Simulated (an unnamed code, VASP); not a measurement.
MgO in VASP and in the unnamed code

Contents of INCAR:

```
PREC = Accurate ; ENCUT = 840
EDIFF = 1E-6 ; ISMEAR = 0
SIGMA = 0.02 ; LREAL = False
LASPH = True ; NELM = 120
ALGO = Normal ; ISIF = 2
LWAVE = False ; LCHARG = True
GGA = PE ; IVDW = 12
LELF = True ; LVHAR = True
NBANDS = 15 ; GGA_COMPAT = False
```

File KPOINTS:

```
regular mesh
0
Gamma
  10 10 10
```

File POSCAR:

```
MgO
1.0
    0.0000000000      2.1450920990      2.1450920990
    2.1450920990      0.0000000000      2.1450920990
    2.1450920990      2.1450920990      0.0000000000
Mg O
1 1
Direct
    0.0000000000      0.0000000000      0.0000000000
    0.5000000000      0.5000000000      0.5000000000
```

Input for the unnamed code:

```yaml
crystal:
  lattice:
    - [0.0, 2.145092099, 2.145092099]
    - [2.145092099, 0.0, 2.145092099]
    - [2.145092099, 2.145092099, 0.0]
  atoms:
    - { symbol: Mg, position: [0.0, 0.0, 0.0] }
    - { symbol: O, position: [0.5, 0.5, 0.5] }
basis:
  ecutwfc: 420
kpoints:
  mp_grid: { grid: [10, 10, 10] }
hamiltonian:
  xc: pbe
  dispersion: d3bj
  pseudopotentials: { kind: paw }
scf:
  occupations: { method: gaussian, width: 0.02 }
output:
  forces: true
  stress: true
  eigenvalues: true
  write_density: true
  write_potential: true
  elf: true
  volumetric_format: npy
```

Alike in both runs: task single point; functional PBE; dispersion D3(BJ); k mesh 10 × 10 × 10; occupations gaussian, width 0.02 eV; no spin polarisation.

```csv
,VASP,unnamed code
version,VASP 6.6.1,unnamed code
potentials or method,"VASP PAW PBE potentials, release 64 (Mg_sv, O)","scalar-relativistic, plane waves, PAW"
plane-wave cutoff (eV),840,420
valence electrons in the cell,16,16
```

|  | VASP | unnamed code | unnamed code less VASP |
| --- | --- | --- | --- |
| gap on the k mesh at the Fermi level (eV) | 4.22 | 4.23 | +0.004 |
| least direct gap on the mesh (eV) | 4.22 | 4.23 | +0.004 |
| pressure (GPa) | -8.2 | -8.2 | -0.01 |

How long it took:

|  | VASP | unnamed code |
| --- | --- | --- |
| wall time | not given | 0.3 s |
| run on | 1 core | 4 threads |
| processor | AMD EPYC 7R43 (Zen 3) | Intel Xeon 6975P-C (Granite Rapids) |
| launch command | `mpirun -np 1 vasp_std > vasp.out` | `dft run input.yaml --threads 4 --pin off --max-ram 10240MiB --backend cpu --events-out ev --progress --plain --runs-dir out` |

Each run was timed once on a shared host, so it is rough. A run may also have computed things that aren't shown. The unnamed code was a development build. These times show the scale of the cost.
